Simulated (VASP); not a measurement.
# CoO (C2/m) in VASP: a series of runs

The runs below take CoO through single point, with revPBE+D3(BJ)+U, PBE+U, revPBE+D4+U.

All numbers are computed with VASP 6.6.1; they aren't measurements. Logs are shortened: lines on timing, memory, paths and dates and some standing lists are left out, and cuts for length are marked.

## Step 1: The cell of the first run

The typed cell holds 2 atoms: a = 3.051 Å, b = 3.021 Å, c = 3.051 Å, α = 120.31°, β = 119.98°, γ = 90.04°.

## Step 2: Single point, revPBE+D3(BJ)+U, collinear spin, ferromagnetic start (9.90 Å³/atom)

File INCAR:

```
  PREC = Accurate
  ENCUT = 700
  EDIFF = 1E-6
  ISMEAR = 0
  SIGMA = 0.05
  LREAL = F
  LASPH = T
  NELM = 200
  ALGO = Normal
  ISIF = 2
  LWAVE = F
  LCHARG = F
  ISPIN = 2
  MAGMOM = 2.88 0.24
  LORBIT = 11
  LMAXMIX = 4
  LDAU = T
  LDAUTYPE = 2
  LDAUL = 2 -1
  LDAUU = 3.3 0
  LDAUJ = 0 0
  LDAUPRINT = 1
  GGA = RE
  IVDW = 12
  NBANDS = 22
  GGA_COMPAT = F
```

File KPOINTS:

```
Automatic mesh
0
Gamma
  10 10 10
```

File POSCAR:

```
CoO
1.0
   -1.5259474641      1.5261534623      2.1569175805
    1.4958956076     -1.5261534623      2.1354367706
    1.5259474641      1.5261534623     -2.1569175805
Co O
1 1
Direct
    0.0000000000      0.0000000000      0.0000000000
    0.5000000000      0.5000000000      0.0000000000
```

Potentials or basis: VASP PAW PBE potentials, release 64 (Co_sv, O).

Run with:

```bash
$ cat potpaw_PBE.64/Co_sv/POTCAR potpaw_PBE.64/O/POTCAR > POTCAR
$ mpirun -np 1 vasp_std > vasp.out
```

OUTCAR:

```text
PREC = Accurate
   ENCUT = 700
   EDIFF = 1E-6
   ISMEAR = 0
   LREAL = F
   LASPH = T
   NELM = 200
   ISIF = 2
   ISPIN = 2
   LORBIT = 11
   GGA = RE
   IVDW = 12
 IVDW          = 12

 ion  position               nearest neighbor table
   1  0.000  0.000  0.000-   2 2.15   2 2.15   2 2.15   2 2.15   2 2.15   2 2.15
   2  0.500  0.500  0.000-   1 2.15   1 2.15   1 2.15   1 2.15   1 2.15   1 2.15

  LATTYP: Found a base centered monoclinic cell.
 ALAT       =     5.2145158433
 B/A-ratio  =     0.5853480968
 C/A-ratio  =     0.5795206132
 COS(beta)  =    -0.5679063841

  Lattice vectors:

 A1 = (  -1.4958956076,  -1.5261534623,  -2.1354367706)
 A2 = (  -1.4958956076,   1.5261534623,  -2.1354367706)
 A3 = (   3.0218430717,   0.0000000000,  -0.0214808099)

Analysis of symmetry for initial positions (statically):
=====================================================================
 Subroutine PRICEL returns:
 Original cell was already a primitive cell.

 Routine SETGRP: Setting up the symmetry group for a
 base centered monoclinic supercell.

 Subroutine GETGRP returns: Found  4 space group operations
 (whereof  4 operations were pure point group operations)
 out of a pool of  4 trial point group operations.

The static configuration has the point symmetry C_2h.

Analysis of symmetry for dynamics (positions and initial velocities):
=====================================================================
 Subroutine PRICEL returns:
 Original cell was already a primitive cell.

 Routine SETGRP: Setting up the symmetry group for a
 base centered monoclinic supercell.

 Subroutine GETGRP returns: Found  4 space group operations
 (whereof  4 operations were pure point group operations)
 out of a pool of  4 trial point group operations.

The dynamic configuration has the point symmetry C_2h.

Analysis of structural, dynamic, and magnetic symmetry:
=====================================================================
 Subroutine PRICEL returns:
 Original cell was already a primitive cell.

 Routine SETGRP: Setting up the symmetry group for a
 base centered monoclinic supercell.

 Subroutine GETGRP returns: Found  4 space group operations
 (whereof  4 operations were pure point group operations)
 out of a pool of  4 trial point group operations.

The overall configuration has the point symmetry C_2h.

 Subroutine INISYM returns: Found  4 space group operations
 (whereof  4 operations are pure point group operations),
 and found     1 'primitive' translations

----------------------------------------------------------------------------------------

                                     Primitive cell

  volume of cell :      19.7945

  direct lattice vectors                    reciprocal lattice vectors
    -1.525947464  1.526153462  2.156917581     0.001656170  0.327621050  0.232983973
     1.495895608 -1.526153462  2.135436771     0.332596509  0.000000000  0.235300970
     1.525947464  1.526153462 -2.156917581     0.330940339  0.327621050  0.002316997

  length of vectors
     3.051221641  3.021082300  3.051221641     0.402019685  0.407415002  0.465684903

  position of ions in fractional coordinates (direct lattice)
     0.000000000  0.000000000  0.000000000
     0.500000000  0.500000000  1.000000000

  ion indices of the primitive-cell ions
   primitive index   ion index
                 1           1
                 2           2

----------------------------------------------------------------------------------------

 KPOINTS: Automatic mesh

Automatic generation of k-mesh.
 Grid dimensions read from file:
 generate k-points for:   10   10   10

 Generating k-lattice:

  Cartesian coordinates                     Fractional coordinates (reciprocal lattice)
     0.000165617  0.032762105  0.023298397     0.100000000  0.000000000  0.000000000
     0.033259651  0.000000000  0.023530097     0.000000000  0.100000000 -0.000000000
     0.033094034  0.032762105  0.000231700    -0.000000000  0.000000000  0.100000000

  Length of vectors
     0.040201969  0.040741500  0.046568490

  Shift w.r.t. Gamma in fractional coordinates (k-lattice)
     0.000000000  0.000000000  0.000000000

 Subroutine IBZKPT returns following result:
 ===========================================

 Found    282 irreducible k-points:

 Following reciprocal coordinates:
            Coordinates               Weight
  0.000000  0.000000  0.000000      1.000000
  0.100000  0.000000  0.000000      4.000000
  0.200000  0.000000  0.000000      4.000000
  0.300000  0.000000  0.000000      4.000000
  0.400000  0.000000  0.000000      4.000000
  0.500000  0.000000  0.000000      2.000000
[... 16 lines left out ...]
 -0.400000  0.200000 -0.000000      4.000000
 -0.300000  0.200000 -0.000000      4.000000
 [... further k-points ...]
   k-points           NKPTS =    282   k-points in BZ     NKDIM =    282   number of bands    NBANDS=     22
   number of dos      NEDOS =    301   number of ions     NIONS =      2
   total plane-waves  NPLWV =  21952
   dimension x,y,z NGX =    28 NGY =   28 NGZ =   28
   dimension x,y,z NGXF=    56 NGYF=   56 NGZF=   56
   ions per type =               1   1
   NGX,Y,Z   is equivalent  to a cutoff of  15.26, 15.41, 15.26 a.u.
   NGXF,Y,Z  is equivalent  to a cutoff of  30.51, 30.82, 30.51 a.u.
 SYSTEM =  unknown system
   PREC   = accura    normal or accurate (medium, high low for compatibility)
   ISTART =      0    job   : 0-new  1-cont  2-samecut
   ICHARG =      2    charge: 1-file 2-atom 10-const
   ISPIN  =      2    spin polarized calculation?
   LNONCOLLINEAR =      F non collinear calculations
   LSORBIT =      F    spin-orbit coupling
   LASPH  =      T    aspherical Exc in radial PAW
   ENCUT  =  700.0 eV  51.45 Ry    7.17 a.u.   6.58  6.52  6.58*2*pi/ulx,y,z
   NELM   =    200;   NELMIN=  2; NELMDL= -5     # of ELM steps
   EDIFF  = 0.1E-05   stopping-criterion for ELM
   LREAL  =      F    real-space projection
   EDIFFG = 0.1E-04   stopping-criterion for IOM
   NSW    =      0    number of steps for IOM
   IBRION =     -1    ionic relax: 0-MD 1-quasi-New 2-CG
   NFREE  =      0    steps in history (QN), initial steepest desc. (CG)
   ISIF   =      2    stress and relaxation
   ISYM   =      2    0-nonsym 1-usesym 2-fastsym
   POTIM  = 0.5000    time-step for ionic-motion
   TEBEG  =    0.0;   TEEND  =   0.0 temperature during run
   PSTRESS=    0.0 pullay stress
   NELECT =      23.0000    total number of electrons
   NUPDOWN=      -1.0000    fix difference up-down
   EMIN   =  10.00;   EMAX   =-10.00  energy-range for DOS
   EFERMI =   0.00;   METHOD = LEGACY
   ISMEAR =     0;   SIGMA  =   0.05  broadening in eV -4-tet -1-fermi 0-gaus
   EFERMI_NEDOS =   21; number of points for ismear=-14 and -15
   IALGO  =     38    algorithm
   IMIX   =      4    mixing-type and parameters
     AMIX     =   0.40;   BMIX     =  1.00
     AMIX_MAG =   1.60;   BMIX_MAG =  1.00
  volume/ion in A,a.u.               =       9.90        66.79
  Fermi-wavevector in a.u.,A,eV,Ry     =   1.721087  3.252382 40.302355  2.962140
  Thomas-Fermi vector in A             =   2.797405
   LORBIT       =     11    0 simple, 1 ext, 2 COOP (PROOUT), +10 PAW based schemes
 LDA+U is selected, type is set to LDAUTYPE =  2
   angular momentum for each species LDAUL =     2   -1
   U (eV)           for each species LDAUU =   3.3  0.0
   J (eV)           for each species LDAUJ =   0.0  0.0
   GGA     = RE    functional components
   LHFCALC =     F    Hartree Fock is set to
   AEXX    =    0.0000 exact exchange contribution
   IVDW    =    12    specifies the selected vdW correction
   LEPSILON=     F    determine dielectric tensor
   LRPA    =     F    only Hartree local field effects (RPA)
 spin polarized calculation
 Gauss-broadening in eV      SIGMA  =   0.05
  energy-cutoff  :      700.00
  volume of cell :       19.79
 maximum number of plane-waves:       869
 NGX is ok and might be reduce to    28

atom =   1  type =  1  l = 2

 onsite density matrix

spin component  1

  0.9540 -0.0003  0.0000  0.0000  0.0000
 -0.0003  0.9266 -0.0000  0.0000  0.0000
  0.0000 -0.0000  0.9548 -0.0001  0.0002
  0.0000  0.0000 -0.0001  0.9252 -0.0021
  0.0000  0.0000  0.0002 -0.0021  0.9233

spin component  2

  0.0979 -0.0661 -0.0000  0.0000 -0.0000
 -0.0661  0.4503  0.0000  0.0000 -0.0000
 -0.0000  0.0000  0.1079 -0.0604  0.0345
  0.0000  0.0000 -0.0604  0.5887  0.2084
 -0.0000 -0.0000  0.0345  0.2084  0.7673

 occupancies and eigenvectors

  o =  0.0859  v =  0.0000  0.0000  0.0000  0.0000  0.0000 -0.9839 -0.1785 -0.0000  0.0000 -0.0000      0.0000  0.0000  0.0000  0.0000  0.0000  0.0000  0.0000  0.0000  0.0000  0.0000
  o =  0.0944  v =  0.0000  0.0000  0.0000  0.0000  0.0000  0.0000 -0.0000  0.9816  0.1624 -0.1006      0.0000  0.0000  0.0000  0.0000  0.0000  0.0000  0.0000  0.0000  0.0000  0.0000
  o =  0.4623  v =  0.0000  0.0000  0.0000  0.0000  0.0000  0.1785 -0.9839 -0.0000  0.0000 -0.0000      0.0000  0.0000  0.0000  0.0000  0.0000  0.0000  0.0000  0.0000  0.0000  0.0000
  o =  0.4648  v =  0.0000  0.0000  0.0000  0.0000  0.0000  0.0000 -0.0000  0.1909 -0.8184  0.5420      0.0000  0.0000  0.0000  0.0000  0.0000  0.0000  0.0000  0.0000  0.0000  0.0000
  o =  0.9048  v =  0.0000  0.0000  0.0000  0.0000  0.0000  0.0000 -0.0000  0.0057 -0.5512 -0.8343      0.0000  0.0000  0.0000  0.0000  0.0000  0.0000  0.0000  0.0000  0.0000  0.0000
  o =  0.9219  v =  0.0000  0.0000  0.0040 -0.5442 -0.8389  0.0000  0.0000  0.0000  0.0000  0.0000      0.0000  0.0000  0.0000  0.0000  0.0000  0.0000  0.0000  0.0000  0.0000  0.0000
  o =  0.9265  v =  0.0000 -0.0000 -0.0056 -0.8389  0.5442  0.0000  0.0000  0.0000  0.0000  0.0000      0.0000  0.0000  0.0000  0.0000  0.0000  0.0000  0.0000  0.0000  0.0000  0.0000
  o =  0.9266  v =  0.0115  0.9999  0.0000 -0.0000  0.0000  0.0000  0.0000  0.0000  0.0000  0.0000      0.0000  0.0000  0.0000  0.0000  0.0000  0.0000  0.0000  0.0000  0.0000  0.0000
  o =  0.9540  v = -0.9999  0.0115  0.0000 -0.0000  0.0000  0.0000  0.0000  0.0000  0.0000  0.0000      0.0000  0.0000  0.0000  0.0000  0.0000  0.0000  0.0000  0.0000  0.0000  0.0000
  o =  0.9548  v = -0.0000  0.0000 -1.0000  0.0025 -0.0064  0.0000  0.0000  0.0000  0.0000  0.0000      0.0000  0.0000  0.0000  0.0000  0.0000  0.0000  0.0000  0.0000  0.0000  0.0000

 number of electron      23.0000015 magnetization       3.0000043

 Free energy of the ion-electron system (eV)
  ---------------------------------------------------
  ext. energy  EPLUGINS =         0.00000000
  ---------------------------------------------------
  free energy    TOTEN  =       -10.54057046 eV

  energy without entropy =      -10.53783561  energy(sigma->0) =      -10.53920304

 E-fermi :   8.7130     XC(G=0): -12.3691

 val. band max:        8.7126914823   @ k =   0.5000  -0.3000   0.4000
 cond. band min:       8.7141813828   @ k =   0.5000   0.0000   0.0000
 fundamental gap:      0.0014899006
 Fermi energy:         8.7129812949

 spin component 1

 k-point     1 :       0.0000    0.0000    0.0000
  band No.  band energies     occupation
      1     -88.4730      1.00000
      2     -52.0823      1.00000
      3     -51.5650      1.00000
      4     -51.3682      1.00000
      5     -11.1958      1.00000
      6       3.7352      1.00000
[... 574 lines left out ...]
      6       1.7893      1.00000
[... 14 lines left out ...]
     21      36.5602      0.00000
     22      36.6670      0.00000

 [... further k-points ...]

 spin component 2

 k-point     1 :       0.0000    0.0000    0.0000
  band No.  band energies     occupation
      1     -85.2097      1.00000
      2     -48.6491      1.00000
      3     -48.4309      1.00000
      4     -48.3245      1.00000
      5     -10.7851      1.00000
      6       6.2681      1.00000
[... 574 lines left out ...]
      6       3.1657      1.00000
[... 14 lines left out ...]
     21      37.3873      0.00000
     22      37.6786      0.00000

 [... further k-points ...]

------------------------ aborting loop because EDIFF is reached ----------------------------------------

 Edisp (eV)   -0.98697

 E8    (eV) :    -0.6498

  FORCE on cell =-STRESS in cart. coord.  units (eV):
  Direction    XX          YY          ZZ          XY          YZ          ZX
  --------------------------------------------------------------------------------------
  -------------------------------------------------------------------------------------
  Total      -0.68440    -0.78307    -1.31657    -0.00000     0.00000    -0.07285
  in kB     -55.39559   -63.38209  -106.56365    -0.00000     0.00000    -5.89641
  external pressure =      -75.11 kB  Pullay stress =        0.00 kB

 VOLUME and BASIS-vectors are now :
 -----------------------------------------------------------------------------
  energy-cutoff  :      700.00
  volume of cell :       19.79
      direct lattice vectors                 reciprocal lattice vectors
    -1.525947464  1.526153462  2.156917581     0.001656170  0.327621050  0.232983973
     1.495895608 -1.526153462  2.135436771     0.332596509  0.000000000  0.235300970
     1.525947464  1.526153462 -2.156917581     0.330940339  0.327621050  0.002316997

 POSITION                                       TOTAL-FORCE (eV/Angst)
 -----------------------------------------------------------------------------------
      0.00000      0.00000      0.00000         0.000000      0.000000     -0.000000
     -0.01503      0.00000      2.14618        -0.000000     -0.000000      0.000000
 -----------------------------------------------------------------------------------
    total drift:                                0.000000     -0.000000     -0.000000

  FREE ENERGIE OF THE ION-ELECTRON SYSTEM (eV)
  ---------------------------------------------------
  free  energy   TOTEN  =       -11.5275423843 eV

  energy  without entropy=      -11.5248075428  energy(sigma->0) =      -11.52617496

 total charge

# of ion       s       p       d       tot
------------------------------------------
    1        2.140   6.063   6.671  14.875
    2        1.552   3.454   0.000   5.006
--------------------------------------------------
tot          3.692   9.517   6.671  19.880

 magnetization (x)

# of ion       s       p       d       tot
------------------------------------------
    1        0.013   0.010   2.667   2.690
    2        0.024   0.219   0.000   0.243
--------------------------------------------------
tot          0.037   0.229   2.667   2.933
```

Wall time 21 min (1 thread of Intel Xeon Platinum 8259CL at 2.50GHz (Skylake/Cascade Lake), shared host); peak memory 0.41 GiB.

Results:

* Free energy: -11.5275 eV
* Pressure: -7.5 GPa
* Band gap on the k mesh: zero (filled and empty bands overlap)
* Net moment: 3.00 μB per cell
* Site moments: Co +2.69; O +0.24 μB
* Valence electrons inside the program's atomic spheres: Co 14.88; O 5.01
* Dispersion energy per atom: -0.493 eV

Eigenvalues of the final occupation matrices:
```
    site  spin  trace               eigenvalues
site 1 d     1   4.68  0.92 0.93 0.93 0.95 0.95
site 1 d     2   2.01  0.09 0.09 0.46 0.46 0.90
```

Caveat: the stress differs along the axes, from -11 to -6 GPa; the PAW data sets were made with another functional, which shifts forces and pressure a little; a cell with one magnetic atom can't hold antiferromagnetic order, which such compounds often take. The state reached can hang on the start; a lower one may exist.

(Part 1 of 3 ends here.)
